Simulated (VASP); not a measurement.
Wanted: the native input for a VASP 6.6.1 run.

| Quantity | Value |
| --- | --- |
| Task | single point |
| Functional | PBEsol |
| Potentials or basis | VASP PAW PBE potentials, release 64 (Tm) |
| Cutoff | 520 eV |
| k mesh | 15 × 15 × 15 |
| Occupations | fermi-dirac, width 0.05 eV |
| Spin | collinear spin, ferromagnetic start |
| Starting moments | [2.0] μB |
| Dipole correction | no |
| Further INCAR settings | ALGO = Normal; EDIFF = 1e-06; NBANDS = 22 |

The structure of Tm lies in POSCAR:

```
Tm
1.0
    0.0000000000      2.5973510668      2.5973510668
    2.5973510668      0.0000000000      2.5973510668
    2.5973510668      2.5973510668      0.0000000000
Tm
1
Direct
    0.0000000000      0.0000000000      0.0000000000
```

This isn't the form of Tm at room conditions, which is hcp.

One way to write it, as run:

INCAR

```
PREC     = Accurate       # precision mode
ENCUT    = 520            # plane-wave cutoff, eV
EDIFF    = 1E-6           # SCF threshold, eV
ISMEAR   = -1             # smearing method
SIGMA    = 0.05           # smearing width, eV
LREAL    = False          # projectors in reciprocal space
LASPH    = True           # aspherical terms in the spheres
NELM     = 150            # most SCF steps
ALGO     = Normal         # electronic algorithm
ISIF     = 2              # what is computed and relaxed
LWAVE    = False          # write WAVECAR
LCHARG   = True           # write CHGCAR
ISPIN    = 2              # spin polarisation
MAGMOM   = 2              # initial moments
LORBIT   = 11             # projections on sites
LMAXMIX  = 6              # l up to which the mixer works
GGA      = PS             # functional
LELF     = True           # ELF
LVHAR    = True         
NBANDS   = 22             # bands
```

KPOINTS

```
regular mesh
0
Gamma
  15 15 15
```

Potentials or basis: VASP PAW PBE potentials, release 64 (Tm).

Launch:

```bash
$ cat potpaw_PBE.64/Tm/POTCAR > POTCAR
$ mpirun -np 1 vasp_std > vasp.out
```

Results of the run:

* Pressure: -2.1 GPa
* Band gap on the k mesh: zero (filled and empty bands overlap)
* Net moment: 1.00 μB per cell
* Site moments: Tm +1.16 μB
* Valence electrons inside the program's atomic spheres: Tm 21.00

Caveat: the magnetic or orbital state may not be the lowest; the PAW data sets were made with another functional, which shifts forces and pressure a little; spin-orbit coupling is left out, which moves the levels of the heavy elements; semilocal functionals describe open f shells poorly, which spoils levels, moments and volumes.

Run time: 8.7 min on 1 thread of AMD EPYC 7R43 64-Core Processor (Zen 3), on a shared host, peak memory 0.25 GiB.
